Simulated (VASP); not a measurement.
Input of a VASP 6.6.1 run:

Contents of INCAR:

```
PREC = Accurate ; ENCUT = 500
EDIFF = 1E-6 ; ISMEAR = 0
SIGMA = 0.1 ; LREAL = F
LASPH = T ; NELM = 200
ALGO = Normal ; ISIF = 2
LWAVE = F ; LCHARG = F
ISPIN = 2 ; MAGMOM = 0 0 0 0.69
LORBIT = 11 ; GGA = PE
NELECT = 41.5 ; NBANDS = 32
GGA_COMPAT = F
```

KPOINTS

```
regular mesh
0
Gamma
  1 1 1
```

The input POSCAR:

```
K3Ge
1.0
    0.0000000000      4.3110110000      4.3110110000
    4.3110110000      0.0000000000      4.3110110000
    4.3110110000      4.3110110000      0.0000000000
K Ge
3 1
Direct
    0.2500000000      0.2500000000      0.2500000000
    0.7500000000      0.7500000000      0.7500000000
    0.5000000000      0.5000000000      0.5000000000
    0.0000000000      0.0000000000      0.0000000000
```

Potentials or basis: VASP PAW PBE potentials, release 64 (K_sv, Ge_d).

The run is started by

```console
$ cat potpaw_PBE.64/K_sv/POTCAR potpaw_PBE.64/Ge_d/POTCAR > POTCAR
$ mpirun -np 1 vasp_gam > vasp.out
```

(1) Predict the net moment.

(2) Predict the site moments.

Results:

(1) 2.50 μB per cell.

(2) K +0.03, +0.01 (each value once); Ge +0.70 μB.

Cost: the PBE single point behind this (4 atoms in its input) took 43 s (wall time) on one MPI rank of Intel Xeon 8481C. The host was shared with other jobs.
